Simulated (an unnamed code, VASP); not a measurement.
One calculation of MgSe, two programs

```
Mg Se
1.0
     0.00000    2.69586    2.69586
     2.69586    0.00000    2.69586
     2.69586    2.69586    0.00000
Mg Se
1 1
Direct
  0.00000 0.00000 0.00000
  0.50000 0.50000 0.50000
```

Alike in both runs: functional LDA; k mesh 8 × 8 × 8; occupations gaussian, width 0.02 eV; no spin polarisation.

The unnamed code relaxed the structure, and its values are those at the end. VASP's run is a single point on that final structure, the one shown.

|  | VASP | unnamed code |
| --- | --- | --- |
| version | VASP 6.6.1 | unnamed code |
| potentials or method | VASP PAW LDA potentials, release 64 (Mg, Se), cutoff 600 eV | scalar-relativistic, plane waves, PAW |
| valence electrons in the cell | 8 | 26 |

The unnamed code gave:

* gap on the k mesh at the Fermi level (eV): 1.72
* least direct gap on the mesh (eV): 2.60
* pressure (GPa): 0.0

Problem. Which values does VASP return?

Solution. gap on the k mesh at the Fermi level (eV): 1.70; least direct gap on the mesh (eV): 2.62; pressure (GPa): -0.3.

LDA's correlation is that of Perdew and Zunger in VASP and of Perdew and Wang (1992) in the unnamed code. VASP's potentials hold 8 valence electrons a cell and the unnamed code's 26, so a difference there can come from the potentials and not from the codes.

How long it took:

- unnamed code: 2.3 s of wall time on 4 threads of an Arm Neoverse V1, started by `dft run input.yaml --threads 4 --pin off --max-ram 12288MiB --backend cpu --events-out ev --progress --plain --runs-dir out`.

Each time is that of a single run on a shared host, so it is rough. The unnamed code's time covers its whole relaxation, of 5 steps. The unnamed code was a development build. These times show the scale of the cost.
